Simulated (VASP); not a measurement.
# In2SbAs (P-4m2) in VASP: a series of runs, part 2 of 3

VASP 6.6.1. The steps go on from the part before.

**3. Single point, PBE**

This run uses another cell than the first one, of 31.81 Å³/atom.

INCAR

```
SYSTEM = In2SbAs
ALGO = Normal ; EDIFF = 1E-6
ENCUT = 520 ; GGA = PE
ISIF = 2 ; ISMEAR = -1
LASPH = .True. ; LCHARG = .False.
LREAL = .False. ; LWAVE = .False.
NBANDS = 26 ; NELM = 80
PREC = Accurate ; SIGMA = 0.02
```

KPOINTS

```
k-points
0
Gamma
  6 6 4
  0 0 0
```

POSCAR

```
In2SbAs
1.0
    4.4824182392      0.0000000000      0.0000000000
    0.0000000000      4.4824182392      0.0000000000
    0.0000000000      0.0000000000      6.3331213930
As In Sb
1 2 1
Direct
    0.0000000000      0.0000000000      0.0000000000
    0.0000000000      0.5000000000      0.7668656601
    0.5000000000      0.0000000000      0.2331343399
    0.5000000000      0.5000000000      0.5000000000
```

Potentials or basis: VASP PAW PBE potentials, release 64 (As, In_d, Sb).

The run is started by

```console
> cat potpaw_PBE.64/As/POTCAR potpaw_PBE.64/In_d/POTCAR potpaw_PBE.64/Sb/POTCAR > POTCAR
> mpirun -np 1 vasp_std > vasp.out
```

OUTCAR:

```text
SYSTEM = In2SbAs
   EDIFF = 1E-6
   ENCUT = 520
   GGA = PE
   ISIF = 2
   ISMEAR = -1
   LASPH = .True.
   LREAL = .False.
   NELM = 80
   PREC = Accurate

 ion  position               nearest neighbor table
   1  0.000  0.000  0.000-   2 2.68   3 2.68   2 2.68   3 2.68
   2  0.000  0.500  0.767-   1 2.68   1 2.68   4 2.81   4 2.81
   3  0.500  0.000  0.233-   1 2.68   1 2.68   4 2.81   4 2.81
   4  0.500  0.500  0.500-   2 2.81   3 2.81   3 2.81   2 2.81

  LATTYP: Found a simple tetragonal cell.
 ALAT       =     4.4824182392
 C/A-ratio  =     1.4128805156

  Lattice vectors:

 A1 = (   4.4824182392,   0.0000000000,   0.0000000000)
 A2 = (   0.0000000000,   4.4824182392,   0.0000000000)
 A3 = (   0.0000000000,   0.0000000000,   6.3331213930)

Analysis of symmetry for initial positions (statically):
=====================================================================
 Subroutine PRICEL returns:
 Original cell was already a primitive cell.

 Routine SETGRP: Setting up the symmetry group for a
 simple tetragonal supercell.

 Subroutine GETGRP returns: Found  8 space group operations
 (whereof  8 operations were pure point group operations)
 out of a pool of 16 trial point group operations.

The static configuration has the point symmetry D_2d.

Analysis of symmetry for dynamics (positions and initial velocities):
=====================================================================
 Subroutine PRICEL returns:
 Original cell was already a primitive cell.

 Routine SETGRP: Setting up the symmetry group for a
 simple tetragonal supercell.

 Subroutine GETGRP returns: Found  8 space group operations
 (whereof  8 operations were pure point group operations)
 out of a pool of 16 trial point group operations.

The dynamic configuration has the point symmetry D_2d.

 Subroutine INISYM returns: Found  8 space group operations
 (whereof  8 operations are pure point group operations),
 and found     1 'primitive' translations

----------------------------------------------------------------------------------------

                                     Primitive cell

  volume of cell :     127.2455

  direct lattice vectors                    reciprocal lattice vectors
     4.482418239  0.000000000  0.000000000     0.223093863  0.000000000  0.000000000
     0.000000000  4.482418239  0.000000000     0.000000000  0.223093863  0.000000000
     0.000000000  0.000000000  6.333121393     0.000000000  0.000000000  0.157900021

  length of vectors
     4.482418239  4.482418239  6.333121393     0.223093863  0.223093863  0.157900021

  position of ions in fractional coordinates (direct lattice)
     0.000000000  0.000000000  0.000000000
     0.000000000  0.500000000  0.766865660
     0.500000000  0.000000000  0.233134340
     0.500000000  0.500000000  0.500000000

  ion indices of the primitive-cell ions
   primitive index   ion index
                 1           1
                 2           2
                 3           3
                 4           4

----------------------------------------------------------------------------------------

 KPOINTS: k-points

Automatic generation of k-mesh.
 Grid dimensions read from file:
 generate k-points for:    6    6    4

 Generating k-lattice:

  Cartesian coordinates                     Fractional coordinates (reciprocal lattice)
     0.037182310  0.000000000  0.000000000     0.166666667  0.000000000  0.000000000
     0.000000000  0.037182310  0.000000000     0.000000000  0.166666667  0.000000000
     0.000000000  0.000000000  0.039475005     0.000000000  0.000000000  0.250000000

  Length of vectors
     0.037182310  0.037182310  0.039475005

  Shift w.r.t. Gamma in fractional coordinates (k-lattice)
     0.000000000  0.000000000  0.000000000

 Subroutine IBZKPT returns following result:
 ===========================================

 Found     30 irreducible k-points:

 Following reciprocal coordinates:
            Coordinates               Weight
  0.000000  0.000000  0.000000      1.000000
  0.166667  0.000000  0.000000      4.000000
  0.333333  0.000000  0.000000      4.000000
  0.500000  0.000000  0.000000      2.000000
  0.166667  0.166667  0.000000      4.000000
  0.333333  0.166667  0.000000      8.000000
[... 16 lines left out ...]
  0.333333  0.000000  0.500000      4.000000
  0.500000  0.000000  0.500000      2.000000
 [... further k-points ...]
   k-points           NKPTS =     30   k-points in BZ     NKDIM =     30   number of bands    NBANDS=     26
   number of dos      NEDOS =    301   number of ions     NIONS =      4
   total plane-waves  NPLWV =  62208
   dimension x,y,z NGX =    36 NGY =   36 NGZ =   48
   dimension x,y,z NGXF=    72 NGYF=   72 NGZF=   96
   ions per type =               1   2   1
   NGX,Y,Z   is equivalent  to a cutoff of  13.35, 13.35, 12.60 a.u.
   NGXF,Y,Z  is equivalent  to a cutoff of  26.70, 26.70, 25.20 a.u.
 SYSTEM =  In2SbAs
   PREC   = accura    normal or accurate (medium, high low for compatibility)
   ISTART =      0    job   : 0-new  1-cont  2-samecut
   ICHARG =      2    charge: 1-file 2-atom 10-const
   ISPIN  =      1    spin polarized calculation?
   LNONCOLLINEAR =      F non collinear calculations
   LSORBIT =      F    spin-orbit coupling
   LASPH  =      T    aspherical Exc in radial PAW
   ENCUT  =  520.0 eV  38.22 Ry    6.18 a.u.   8.33  8.33 11.78*2*pi/ulx,y,z
   NELM   =     80;   NELMIN=  2; NELMDL= -5     # of ELM steps
   EDIFF  = 0.1E-05   stopping-criterion for ELM
   LREAL  =      F    real-space projection
   EDIFFG = 0.1E-04   stopping-criterion for IOM
   NSW    =      0    number of steps for IOM
   IBRION =     -1    ionic relax: 0-MD 1-quasi-New 2-CG
   NFREE  =      0    steps in history (QN), initial steepest desc. (CG)
   ISIF   =      2    stress and relaxation
   ISYM   =      2    0-nonsym 1-usesym 2-fastsym
   POTIM  = 0.5000    time-step for ionic-motion
   TEBEG  =    0.0;   TEEND  =   0.0 temperature during run
   PSTRESS=    0.0 pullay stress
   NELECT =      36.0000    total number of electrons
   NUPDOWN=      -1.0000    fix difference up-down
   EMIN   =  10.00;   EMAX   =-10.00  energy-range for DOS
   EFERMI =   0.00;   METHOD = LEGACY
   ISMEAR =    -1;   SIGMA  =   0.02  broadening in eV -4-tet -1-fermi 0-gaus
   EFERMI_NEDOS =   21; number of points for ismear=-14 and -15
   IALGO  =     38    algorithm
   IMIX   =      4    mixing-type and parameters
     AMIX     =   0.40;   BMIX     =  1.00
     AMIX_MAG =   1.60;   BMIX_MAG =  1.00
  volume/ion in A,a.u.               =      31.81       214.67
  Fermi-wavevector in a.u.,A,eV,Ry     =   1.074719  2.030924 15.715005  1.155020
  Thomas-Fermi vector in A             =   2.210555
   LORBIT       =      0    0 simple, 1 ext, 2 COOP (PROOUT), +10 PAW based schemes
   GGA     = PE    functional components
   LHFCALC =     F    Hartree Fock is set to
   AEXX    =    0.0000 exact exchange contribution
   IVDW    =     0    specifies the selected vdW correction
   LEPSILON=     F    determine dielectric tensor
   LRPA    =     F    only Hartree local field effects (RPA)
 non-spin polarized calculation
  energy-cutoff  :      520.00
  volume of cell :      127.25
 maximum number of plane-waves:      3454
 NGX is ok and might be reduce to    36
   NGX = 17   NGY = 17   NGZ = 23

 number of electron      36.0000011 magnetization

 Free energy of the ion-electron system (eV)
  ---------------------------------------------------
  ext. energy  EPLUGINS =         0.00000000
  ---------------------------------------------------
  free energy    TOTEN  =       -14.55081438 eV

  energy without entropy =      -14.55033611  energy(sigma->0) =      -14.55057524

 E-fermi :   4.5686     XC(G=0):  -8.7384

 val. band max:        4.5659073115   @ k =   0.0000   0.0000   0.0000
 cond. band min:       4.7972084298   @ k =   0.5000   0.0000   0.5000
 fundamental gap:      0.2313011183
 Fermi energy:         4.5685671335

 k-point     1 :       0.0000    0.0000    0.0000
  band No.  band energies     occupation
      1     -10.0519      2.00000
      2      -9.9430      2.00000
      3      -9.9430      2.00000
      4      -9.9373      2.00000
      5      -9.8869      2.00000
      6      -9.8869      2.00000
[... 685 lines left out ...]
     25      10.6436      0.00000
     26      11.2487      0.00000

 [... further k-points ...]

------------------------ aborting loop because EDIFF is reached ----------------------------------------

  FORCE on cell =-STRESS in cart. coord.  units (eV):
  Direction    XX          YY          ZZ          XY          YZ          ZX
  --------------------------------------------------------------------------------------
  -------------------------------------------------------------------------------------
  Total        1.3353818      1.3353818      1.3063321      0.0000000      0.0000000      0.0000000
  in kB       16.8140942     16.8140942     16.4483226      0.0000000      0.0000000      0.0000000
  external PRESSURE =      16.6921703 kB  Pullay stress =       0.0000000 kB

 VOLUME and BASIS-vectors are now :
 -----------------------------------------------------------------------------
  energy-cutoff  :      520.00
  volume of cell :      127.25
      direct lattice vectors                 reciprocal lattice vectors
     4.482418239  0.000000000  0.000000000     0.223093863  0.000000000  0.000000000
     0.000000000  4.482418239  0.000000000     0.000000000  0.223093863  0.000000000
     0.000000000  0.000000000  6.333121393     0.000000000  0.000000000  0.157900021

 POSITION                                       TOTAL-FORCE (eV/Angst)
 -----------------------------------------------------------------------------------
      0.00000      0.00000      0.00000         0.000000      0.000000     -0.000000
      0.00000      2.24121      4.85665        -0.000000      0.000000     -0.006819
      2.24121      0.00000      1.47647         0.000000      0.000000      0.006819
      2.24121      2.24121      3.16656         0.000000     -0.000000     -0.000000
 -----------------------------------------------------------------------------------
    total drift:                                0.000000      0.000000      0.000000

  FREE ENERGIE OF THE ION-ELECTRON SYSTEM (eV)
  ---------------------------------------------------
  free  energy   TOTEN  =       -14.5508143811 eV

  energy  without entropy=      -14.5503361052  energy(sigma->0) =      -14.55057524
```

OSZICAR:

```text
N       E                     dE             d eps       ncg     rms          rms(c)
DAV:   1     0.281628818583E+03    0.28163E+03   -0.16190E+04  1560   0.147E+03
DAV:   2     0.123383644181E+02   -0.26929E+03   -0.26245E+03  1616   0.357E+02
DAV:   3    -0.138726275129E+02   -0.26211E+02   -0.25918E+02  1986   0.124E+02
DAV:   4    -0.148752282930E+02   -0.10026E+01   -0.10000E+01  1822   0.263E+01
DAV:   5    -0.149214348943E+02   -0.46207E-01   -0.46201E-01  2462   0.536E+00    0.590E+00
DAV:   6    -0.145735580189E+02    0.34788E+00   -0.58964E-01  2168   0.952E+00    0.337E+00
DAV:   7    -0.145496595507E+02    0.23898E-01   -0.32233E-01  2382   0.346E+00    0.927E-01
DAV:   8    -0.145492614393E+02    0.39811E-03   -0.32543E-02  2174   0.189E+00    0.347E-01
DAV:   9    -0.145500737871E+02   -0.81235E-03   -0.41331E-03  2040   0.566E-01    0.196E-01
DAV:  10    -0.145506555134E+02   -0.58173E-03   -0.83875E-04  1944   0.158E-01    0.820E-02
DAV:  11    -0.145507983290E+02   -0.14282E-03   -0.16960E-04  1770   0.886E-02    0.193E-02
DAV:  12    -0.145508081574E+02   -0.98284E-05   -0.25939E-05  2090   0.436E-02    0.173E-02
DAV:  13    -0.145508131306E+02   -0.49731E-05   -0.15450E-05  1396   0.250E-02    0.817E-03
DAV:  14    -0.145508143102E+02   -0.11796E-05   -0.82477E-07  1262   0.604E-03    0.192E-03
DAV:  15    -0.145508143811E+02   -0.70857E-07   -0.28094E-07  1112   0.410E-03
   1 F= -.14550814E+02 E0= -.14550575E+02  d E =-.478276E-03
```

stdout:

```text
POSCAR found type information on POSCAR AsInSb
 POSCAR found :  3 types and       4 ions
 scaLAPACK will be used
 LDA part: xc-table for (Slater+PW92), standard interpolation
 POSCAR, INCAR and KPOINTS ok, starting setup
 FFT: planning ... GRIDC
 FFT: planning ... GRID_SOFT
 FFT: planning ... GRID
 WAVECAR not read
 entering main loop
```

Run time: 2.9 min. Hardware: 1 thread of Intel Xeon 8259CL, shared host; peak memory 0.3 GiB.

Results:

* Free energy: -14.5508 eV
* Pressure: 1.7 GPa
* Largest force: 0.007 eV/Å
* Band gap on the k mesh: zero (filled and empty bands touch)

Forces in eV/Å, atoms in the order of the input:
```
As   0.000  0.000  0.000
In   0.000  0.000 -0.007
In   0.000  0.000  0.007
Sb   0.000  0.000  0.000
```

Caveat: semilocal functionals underestimate gaps, so a narrow gap can read as zero; spin-orbit coupling is left out, which moves the levels of the heavy elements.

**4. Single point, PBE (32.01 Å³/atom)**

This run uses another cell than the first one, of 32.01 Å³/atom.

INCAR

```
SYSTEM = In2SbAs
ALGO     = Normal         ! electronic algorithm
EDIFF    = 1E-7           ! SCF threshold, eV
ENCUT    = 520            ! plane-wave cutoff, eV
GGA      = PE             ! functional
ISIF     = 2              ! what is computed and relaxed
ISMEAR   = -1             ! smearing method
LASPH    = .TRUE.         ! aspherical terms in the spheres
LCHARG   = .TRUE.         ! write CHGCAR
LELF     = .TRUE.         ! ELF
LREAL    = .FALSE.        ! projectors in reciprocal space
LVHAR    = .TRUE.       
LWAVE    = .FALSE.        ! write WAVECAR
NBANDS   = 26             ! bands
NELM     = 60             ! most SCF steps
PREC     = Accurate       ! precision mode
SIGMA    = 0.02           ! smearing width, eV
```

KPOINTS

```
k-points
0
G
  6 6 4
  0 0 0
```

POSCAR

```
In2SbAs
1.0
    4.4936444641      0.0000000000      0.0000000000
    0.0000000000      4.4936444641      0.0000000000
    0.0000000000      0.0000000000      6.3404489029
As In Sb
1 2 1
Direct
    0.0000000000      0.0000000000      0.0000000000
    0.0000000000      0.5000000000      0.7665304163
    0.5000000000      0.0000000000      0.2334695837
    0.5000000000      0.5000000000      0.5000000000
```

The run is started by

```console
> cat potpaw_PBE.64/As/POTCAR potpaw_PBE.64/In_d/POTCAR potpaw_PBE.64/Sb/POTCAR > POTCAR
> mpirun -np 1 vasp_std > vasp.out
```

Run time: 3 min. Hardware: 1 thread of Intel Xeon 8259CL, shared host; peak memory 0.3 GiB.

It converged, with:

| Quantity | Value |
| --- | --- |
| Free energy | -14.5584 eV |
| Pressure | 1.4 GPa |
| Largest force | 0.012 eV/Å |
| Band gap on the k mesh | zero (filled and empty bands touch) |

Forces on the atoms (eV/Å):
```
As   0.000  0.000  0.000
In   0.000  0.000  0.012
In   0.000  0.000 -0.012
Sb   0.000  0.000  0.000
```

Levels at points of the mesh, in eV from the Fermi level:
```csv
k point,band 14,band 15,band 16,band 17,band 18,band 19,band 20,band 21,band 22,band 23
"(0.00, 0.00, 0.00)",-2.28,-2.28,-0.60,-0.06,0.00,0.00,1.57,1.58,3.35,3.35
"(0.50, 0.00, 0.00)",-4.86,-2.72,-2.62,-1.41,-0.69,1.75,2.53,4.25,4.32,4.77
"(0.50, 0.50, 0.00)",-5.78,-2.33,-2.21,-2.21,-2.08,1.32,1.56,1.61,1.61,7.72
"(0.00, 0.00, 0.50)",-3.45,-1.75,-1.75,-1.05,-1.05,1.63,1.84,2.36,2.87,5.35
"(0.50, 0.00, 0.50)",-5.47,-1.38,-1.00,-0.98,-0.62,0.22,0.96,4.01,4.04,4.23
"(0.50, 0.50, 0.50)",-5.66,-2.79,-2.79,-2.69,-2.68,3.56,3.56,3.91,4.23,4.34
```

Caveat: semilocal functionals underestimate gaps, so a narrow gap can read as zero; spin-orbit coupling is left out, which moves the levels of the heavy elements.

**5. Single point, PBE**

This run uses another cell than the first one, of 33.00 Å³/atom.

INCAR

```
SYSTEM = In2SbAs
  ALGO = Normal
  EDIFF = 1E-7
  ENCUT = 520
  GGA = PE
  ISIF = 2
  ISMEAR = -1
  LASPH = .TRUE.
  LCHARG = .FALSE.
  LREAL = .FALSE.
  LWAVE = .FALSE.
  NBANDS = 26
  NELM = 100
  PREC = Accurate
  SIGMA = 0.02
```

KPOINTS is that of step 4.

POSCAR

```
In2SbAs
1.0
    4.5395011463      0.0000000000      0.0000000000
    0.0000000000      4.5395011463      0.0000000000
    0.0000000000      0.0000000000      6.4051518300
As In Sb
1 2 1
Direct
    0.0000000000      0.0000000000      0.0000000000
    0.0000000000      0.5000000000      0.7665304163
    0.5000000000      0.0000000000      0.2334695837
    0.5000000000      0.5000000000      0.5000000000
```

The run is started by

```console
> cat potpaw_PBE.64/As/POTCAR potpaw_PBE.64/In_d/POTCAR potpaw_PBE.64/Sb/POTCAR > POTCAR
> mpirun -np 1 vasp_std > vasp.out
```

Run time: 2.8 min. Hardware: 1 thread of Intel Xeon 8259CL, shared host; peak memory 0.3 GiB.

The run converged. Its results:

```
Free energy            : -14.5755 eV
Pressure               : 0.0 GPa
Largest force          : 0.007 eV/Å
Band gap on the k mesh : zero (filled and empty bands touch)
```

Forces on the atoms (eV/Å):
```
As   0.000  0.000  0.000
In   0.000  0.000 -0.007
In   0.000  0.000  0.007
Sb   0.000  0.000  0.000
```

Levels at points of the mesh, in eV from the Fermi level:
| k point | band 16 | band 17 | band 18 | band 19 | band 20 | band 21 |
| --- | --- | --- | --- | --- | --- | --- |
| (0.00, 0.00, 0.00) | -0.74 | -0.06 | 0.00 | 0.00 | 1.57 | 1.61 |
| (0.50, 0.00, 0.00) | -2.51 | -1.35 | -0.66 | 1.69 | 2.45 | 4.21 |
| (0.50, 0.50, 0.00) | -2.11 | -2.11 | -1.99 | 1.37 | 1.61 | 1.61 |
| (0.00, 0.00, 0.50) | -1.67 | -1.00 | -1.00 | 1.61 | 1.87 | 2.27 |
| (0.50, 0.00, 0.50) | -0.96 | -0.94 | -0.59 | 0.19 | 0.88 | 4.00 |
| (0.50, 0.50, 0.50) | -2.67 | -2.57 | -2.56 | 3.45 | 3.45 | 3.92 |

Caveat: semilocal functionals underestimate gaps, so a narrow gap can read as zero; spin-orbit coupling is left out, which moves the levels of the heavy elements.

(Continued in part 3 of 3.)
